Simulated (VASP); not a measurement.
Input of a VASP 6.6.1 run:

INCAR

```
ALGO = Normal
EDIFF = 1E-6
ENCUT = 600
GGA = PE
GGA_COMPAT = False
ISIF = 2
ISMEAR = 0
LASPH = True
LCHARG = False
LREAL = False
LWAVE = False
NBANDS = 15
NELM = 120
PREC = Accurate
SIGMA = 0.1
```

Contents of KPOINTS:

```
k-points
0
Gamma
  18 18 18
```

File POSCAR:

```
NiO
1.0
    0.0000000000      2.0798326122      2.0798326122
    2.0798326122      0.0000000000      2.0798326122
    2.0798326122      2.0798326122      0.0000000000
Ni O
1 1
Direct
    0.0000000000      0.0000000000      0.0000000000
    0.5000000000      0.5000000000      0.5000000000
```

Potentials or basis: VASP PAW PBE potentials, release 64 (Ni, O).

The run is started by

```bash
$ cat potpaw_PBE.64/Ni/POTCAR potpaw_PBE.64/O/POTCAR > POTCAR
$ mpirun -np 1 vasp_std > vasp.out
```

Problem. Estimate the band gap on the k mesh.

Solution. Zero (bands 8 and 9 overlap by 2.87 eV).

Problem. What does it give for the pressure?

Solution. 0.0 GPa.

Caveat: the run has no spin polarisation; semilocal functionals often make such compounds metallic where correlation or magnetic order opens a gap, which also shifts bond lengths. Spin polarisation is off, so any magnetic state and its effect on volume and gap are missing.

**Measured values to compare with.**

“Local correlations, non-local screening, multiplets, and band formation in NiO”, 2012, arxiv:1210.6675 quotes, for a bulk crystal of NiO: band gap 4.3 eV.

A measured gap of NiO is 4.3 eV (quoted in “Local correlations, non-local screening, multiplets, and band formation in NiO”, 2012, arxiv:1210.6675); the calculated 0.00 eV misses it by -4.30 eV. So large a miss can be the level of theory's own, or it may mean another phase, state or a wrong row. The value is that of PBE on a finite k mesh, which can miss the band edges, without temperature or zero-point motion. Semilocal functionals fall short of measured gaps as a rule.

The PBE single point behind this (2 atoms in its input) took 41 s on one MPI rank of Intel Xeon (Emerald Rapids). The host was shared with other jobs.
